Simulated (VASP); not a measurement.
# PaS (Pm-3m) in VASP: notebook, part 2 of 2

VASP 6.6.1.

## Step 3: Single point, PBE+U, collinear spin

The input, INCAR:

```
SYSTEM = PaS
  ALGO = Normal
  EDIFF = 1E-6
  ENCUT = 520
  GGA = PE
  ISIF = 2
  ISMEAR = 0
  ISPIN = 2
  ISYM = 0
  LASPH = .True.
  LCHARG = .True.
  LDAU = .True.
  LDAUJ = 0 0
  LDAUL = 3 -1
  LDAUPRINT = 1
  LDAUTYPE = 2
  LDAUU = 3 0
  LELF = .True.
  LMAXMIX = 6
  LORBIT = 11
  LREAL = .False.
  LVHAR = .True.
  LWAVE = .False.
  MAGMOM = 1.01 -0.01
  NBANDS = 20
  NELM = 150
  PREC = Accurate
  SIGMA = 0.05
```

The input, KPOINTS:

```
k-points
0
Gamma
  6 6 6
  0 0 0
```

The input, POSCAR:

```
PaS
1.0
    3.5165837378      0.0000000000      0.0000000000
    0.0000000000      3.5165837378      0.0000000000
    0.0000000000      0.0000000000      3.5165837378
Pa S
1 1
Direct
    0.0000000000      0.0000000000      0.0000000000
    0.5000000000      0.5000000000      0.5000000000
```

Potentials or basis: VASP PAW PBE potentials, release 64 (Pa, S).

Started as:

```
> cat potpaw_PBE.64/Pa/POTCAR potpaw_PBE.64/S/POTCAR > POTCAR
> mpirun -np 1 vasp_std > vasp.out
```

OUTCAR:

```text
SYSTEM = PaS
   EDIFF = 1E-6
   ENCUT = 520
   GGA = PE
   ISIF = 2
   ISMEAR = 0
   ISPIN = 2
   ISYM = 0
   LASPH = .True.
   LORBIT = 11
   LREAL = .False.
   NELM = 150
   PREC = Accurate

 ion  position               nearest neighbor table
   1  0.000  0.000  0.000-   2 3.05   2 3.05   2 3.05   2 3.05   2 3.05   2 3.05   2 3.05   2 3.05

   2  0.500  0.500  0.500-   1 3.05   1 3.05   1 3.05   1 3.05   1 3.05   1 3.05   1 3.05   1 3.05

IMPORTANT INFORMATION: All symmetrisations will be switched off!
NOSYMM: (Re-)initialisation of all symmetry stuff for point group C_1.

----------------------------------------------------------------------------------------

                                     Primitive cell

  volume of cell :      43.4873

  direct lattice vectors                    reciprocal lattice vectors
     3.516583738  0.000000000  0.000000000     0.284366895  0.000000000  0.000000000
     0.000000000  3.516583738  0.000000000     0.000000000  0.284366895  0.000000000
     0.000000000  0.000000000  3.516583738     0.000000000  0.000000000  0.284366895

  length of vectors
     3.516583738  3.516583738  3.516583738     0.284366895  0.284366895  0.284366895

  position of ions in fractional coordinates (direct lattice)
     0.000000000  0.000000000  0.000000000
     0.500000000  0.500000000  0.500000000

  ion indices of the primitive-cell ions
   primitive index   ion index
                 1           1
                 2           2

----------------------------------------------------------------------------------------

 KPOINTS: k-points

Automatic generation of k-mesh.
 Grid dimensions read from file:
 generate k-points for:    6    6    6

 Generating k-lattice:

  Cartesian coordinates                     Fractional coordinates (reciprocal lattice)
     0.047394483  0.000000000  0.000000000     0.166666667  0.000000000  0.000000000
     0.000000000  0.047394483  0.000000000     0.000000000  0.166666667  0.000000000
     0.000000000  0.000000000  0.047394483     0.000000000  0.000000000  0.166666667

  Length of vectors
     0.047394483  0.047394483  0.047394483

[... 121 lines left out ...]

  o =  0.0104  v =  0.0000  0.0000  0.0000  0.0000  0.0000  0.0000  0.0000  0.2360  0.0000 -0.3042 -0.0001 -0.0119 -0.9228 -0.0088      0.0000  0.0000  0.0000  0.0000  0.0000  0.0000  0.0000  0.0000  0.0000  0.0000  0.0000  0.0000  0.0000  0.0000
  o =  0.0104  v =  0.0000  0.0000  0.0000  0.0000  0.0000  0.0000  0.0000  0.0197 -0.0000 -0.0255 -0.0001  0.7897 -0.0026  0.6126      0.0000  0.0000  0.0000  0.0000  0.0000  0.0000  0.0000  0.0000  0.0000  0.0000  0.0000  0.0000  0.0000  0.0000
  o =  0.0104  v =  0.0000  0.0000  0.0000  0.0000  0.0000  0.0000  0.0000  0.5652  0.0000 -0.7289  0.0001 -0.0227  0.3853 -0.0176      0.0000  0.0000  0.0000  0.0000  0.0000  0.0000  0.0000  0.0000  0.0000  0.0000  0.0000  0.0000  0.0000  0.0000
  o =  0.0186  v =  0.4461  0.0000 -0.5760  0.0000 -0.3044  0.5666 -0.2359  0.0000  0.0000  0.0000  0.0000  0.0000  0.0000  0.0000      0.0000  0.0000  0.0000  0.0000  0.0000  0.0000  0.0000  0.0000  0.0000  0.0000  0.0000  0.0000  0.0000  0.0000
  o =  0.0186  v =  0.3452  0.0000 -0.4456 -0.0001  0.6379 -0.1762  0.4942  0.0000  0.0000  0.0000  0.0000  0.0000  0.0000  0.0000      0.0000  0.0000  0.0000  0.0000  0.0000  0.0000  0.0000  0.0000  0.0000  0.0000  0.0000  0.0000  0.0000  0.0000
  o =  0.0186  v =  0.2384  0.0000 -0.3078  0.0001 -0.3541 -0.8049 -0.2740  0.0000  0.0000  0.0000  0.0000  0.0000  0.0000  0.0000      0.0000  0.0000  0.0000  0.0000  0.0000  0.0000  0.0000  0.0000  0.0000  0.0000  0.0000  0.0000  0.0000  0.0000
  o =  0.0328  v =  0.0000  0.0000  0.0000  0.0000  0.0000  0.0000  0.0000  0.1682  0.0004  0.1305  0.9170 -0.2066 -0.0000  0.2666      0.0000  0.0000  0.0000  0.0000  0.0000  0.0000  0.0000  0.0000  0.0000  0.0000  0.0000  0.0000  0.0000  0.0000
  o =  0.0329  v =  0.0000  0.0000  0.0000  0.0000  0.0000  0.0000  0.0000  0.0392 -0.0006  0.0303  0.3347  0.5768 -0.0004 -0.7435      0.0000  0.0000  0.0000  0.0000  0.0000  0.0000  0.0000  0.0000  0.0000  0.0000  0.0000  0.0000  0.0000  0.0000
  o =  0.0329  v =  0.0000  0.0000  0.0000  0.0000  0.0000  0.0000  0.0000  0.7712  0.0006  0.5980 -0.2170  0.0158  0.0002 -0.0204      0.0000  0.0000  0.0000  0.0000  0.0000  0.0000  0.0000  0.0000  0.0000  0.0000  0.0000  0.0000  0.0000  0.0000
  o =  0.0386  v =  0.0000  0.0000  0.0000  0.0000  0.0000  0.0000  0.0000 -0.0005  1.0000 -0.0004  0.0000  0.0004  0.0000 -0.0005      0.0000  0.0000  0.0000  0.0000  0.0000  0.0000  0.0000  0.0000  0.0000  0.0000  0.0000  0.0000  0.0000  0.0000
  o =  0.0474  v = -0.0001 -1.0000 -0.0001 -0.0001 -0.0000 -0.0000  0.0000  0.0000  0.0000  0.0000  0.0000  0.0000  0.0000  0.0000      0.0000  0.0000  0.0000  0.0000  0.0000  0.0000  0.0000  0.0000  0.0000  0.0000  0.0000  0.0000  0.0000  0.0000
  o =  0.3050  v = -0.7661  0.0001 -0.5934  0.2339  0.0485 -0.0001 -0.0626  0.0000  0.0000  0.0000  0.0000  0.0000  0.0000  0.0000      0.0000  0.0000  0.0000  0.0000  0.0000  0.0000  0.0000  0.0000  0.0000  0.0000  0.0000  0.0000  0.0000  0.0000
  o =  0.3051  v = -0.1146  0.0001 -0.0886 -0.2789 -0.5813  0.0002  0.7505  0.0000  0.0000  0.0000  0.0000  0.0000  0.0000  0.0000      0.0000  0.0000  0.0000  0.0000  0.0000  0.0000  0.0000  0.0000  0.0000  0.0000  0.0000  0.0000  0.0000  0.0000
  o =  0.3053  v =  0.1581 -0.0001  0.1225  0.9314 -0.1862  0.0001  0.2405  0.0000  0.0000  0.0000  0.0000  0.0000  0.0000  0.0000      0.0000  0.0000  0.0000  0.0000  0.0000  0.0000  0.0000  0.0000  0.0000  0.0000  0.0000  0.0000  0.0000  0.0000

 number of electron      19.0000001 magnetization       1.0115941

 Free energy of the ion-electron system (eV)
  ---------------------------------------------------
  ext. energy  EPLUGINS =         0.00000000
  ---------------------------------------------------
  free energy    TOTEN  =       -14.19696049 eV

  energy without entropy =      -14.19102626  energy(sigma->0) =      -14.19399337

 E-fermi :  11.1845     XC(G=0): -11.3958

 val. band max:       11.1840382717   @ k =   0.1667   0.5000   0.1667
 cond. band min:      11.2004722001   @ k =   0.3333  -0.1667   0.1667
 fundamental gap:      0.0164339284
 Fermi energy:        11.1845087127

 spin component 1

 k-point     1 :       0.0000    0.0000    0.0000
  band No.  band energies     occupation
      1     -32.0588      1.00000
      2      -7.8686      1.00000
      3      -7.8685      1.00000
      4      -7.8685      1.00000
      5      -3.7416      1.00000
      6       7.9622      1.00000
[... 1097 lines left out ...]
     19      15.0307      0.00000
     20      16.5191      0.00000

 [... further k-points ...]

------------------------ aborting loop because EDIFF is reached ----------------------------------------

  FORCE on cell =-STRESS in cart. coord.  units (eV):
  Direction    XX          YY          ZZ          XY          YZ          ZX
  --------------------------------------------------------------------------------------
  -------------------------------------------------------------------------------------
  Total       -1.7113947     -1.7101904     -1.7137888     -0.0000122      0.0001853     -0.0000148
  in kB      -63.0518546    -63.0074864    -63.1400611     -0.0004512      0.0068276     -0.0005470
  external PRESSURE =     -63.0664674 kB  Pullay stress =       0.0000000 kB

 VOLUME and BASIS-vectors are now :
 -----------------------------------------------------------------------------
  energy-cutoff  :      520.00
  volume of cell :       43.49
      direct lattice vectors                 reciprocal lattice vectors
     3.516583738  0.000000000  0.000000000     0.284366895  0.000000000  0.000000000
     0.000000000  3.516583738  0.000000000     0.000000000  0.284366895  0.000000000
     0.000000000  0.000000000  3.516583738     0.000000000  0.000000000  0.284366895

 POSITION                                       TOTAL-FORCE (eV/Angst)
 -----------------------------------------------------------------------------------
      0.00000      0.00000      0.00000        -0.000001      0.000000      0.000001
      1.75829      1.75829      1.75829         0.000001     -0.000000     -0.000001
 -----------------------------------------------------------------------------------
    total drift:                                0.000000     -0.000000     -0.000000

  FREE ENERGIE OF THE ION-ELECTRON SYSTEM (eV)
  ---------------------------------------------------
  free  energy   TOTEN  =       -14.1969604889 eV

  energy  without entropy=      -14.1910262608  energy(sigma->0) =      -14.19399337

 total charge

# of ion       s       p       d       f       tot
--------------------------------------------------
    1        2.152   5.844   1.370   1.178  10.544
    2        1.316   2.371   0.000   0.000   3.688
--------------------------------------------------
tot          3.468   8.216   1.370   1.178  14.232

 magnetization (x)

# of ion       s       p       d       f       tot
--------------------------------------------------
    1        0.023   0.025   0.051   0.847   0.946
    2       -0.002  -0.031   0.000   0.000  -0.033
--------------------------------------------------
tot          0.021  -0.006   0.051   0.847   0.913
```

stdout:

```text
POSCAR found type information on POSCAR PaS
 POSCAR found :  2 types and       2 ions
 scaLAPACK will be used
 LDA part: xc-table for (Slater+PW92), standard interpolation
 POSCAR, INCAR and KPOINTS ok, starting setup
 FFT: planning ... GRIDC
 FFT: planning ... GRID_SOFT
 FFT: planning ... GRID
 WAVECAR not read
 entering main loop
```

Wall time 1.9 min (1 thread of Intel Xeon 6975P-C (Granite Rapids), shared host); peak memory 0.3 GiB.

Results:

* Free energy: -14.1970 eV
* Pressure: -6.3 GPa
* Band gap on the k mesh: zero (filled and empty bands overlap)
* Net moment: 1.01 μB per cell
* Site moments: Pa +0.95; S -0.03 μB
* Valence electrons inside the program's atomic spheres: Pa 10.54; S 3.69

Levels at points of the mesh, in eV from the Fermi level:
Spin up:
```tsv
k point	band 6	band 7	band 8	band 9	band 10	band 11	band 12	band 13	band 14	band 15
(0.00, 0.00, 0.00)	-3.22	-3.22	-3.22	-2.69	-2.69	0.87	1.08	1.08	1.08	1.37
(0.50, 0.00, 0.00)	-7.28	-4.01	-4.01	-1.48	-0.07	-0.07	0.52	0.52	1.02	1.62
(0.00, 0.50, 0.00)	-7.28	-4.01	-4.01	-1.48	-0.07	-0.07	0.52	0.52	1.02	1.62
(0.00, 0.00, 0.50)	-7.28	-4.01	-4.01	-1.48	-0.07	-0.07	0.52	0.52	1.02	1.62
(0.50, 0.50, 0.00)	-4.72	-4.72	-3.22	-2.07	0.11	0.12	0.59	1.01	1.01	1.08
(0.00, 0.50, 0.50)	-4.72	-4.72	-3.22	-2.07	0.11	0.12	0.59	1.01	1.01	1.08
(0.50, 0.00, 0.50)	-4.72	-4.72	-3.22	-2.07	0.11	0.11	0.59	1.01	1.01	1.08
(0.50, 0.50, 0.50)	-6.83	-6.83	-6.83	0.26	0.26	0.27	1.44	1.80	1.80	1.80
```
Spin down:
```csv
k point,band 5,band 6,band 7,band 8,band 9,band 10,band 11,band 12,band 13,band 14
"(0.00, 0.00, 0.00)",-14.93,-3.10,-3.10,-3.10,-2.35,-2.35,1.23,1.46,1.46,1.46
"(0.50, 0.00, 0.00)",-13.23,-7.16,-3.99,-3.99,-1.04,0.21,1.31,1.50,1.50,1.56
"(0.00, 0.50, 0.00)",-13.23,-7.16,-3.99,-3.99,-1.04,0.21,1.31,1.50,1.50,1.56
"(0.00, 0.00, 0.50)",-13.23,-7.16,-3.99,-3.99,-1.04,0.21,1.31,1.50,1.50,1.56
"(0.50, 0.50, 0.00)",-14.10,-4.68,-4.68,-3.19,-1.68,0.73,1.19,1.19,1.46,1.46
"(0.00, 0.50, 0.50)",-14.10,-4.68,-4.68,-3.19,-1.68,0.73,1.19,1.19,1.46,1.46
"(0.50, 0.00, 0.50)",-14.10,-4.68,-4.68,-3.19,-1.68,0.73,1.19,1.19,1.46,1.46
"(0.50, 0.50, 0.50)",-13.39,-6.79,-6.79,-6.79,1.68,1.68,1.68,2.00,2.19,2.19
```

Eigenvalues of the final occupation matrices:
| site | spin | trace | eigenvalues |
| --- | --- | --- | --- |
| site 1 f | 1 | 1.02 | 0.02 0.02 0.02 0.05 0.30 0.31 0.31 |
| site 1 f | 2 | 0.17 | 0.01 0.01 0.01 0.03 0.03 0.03 0.04 |

Caveat: the cell stands under tension; spin-orbit coupling is left out, which moves the levels of the heavy elements.
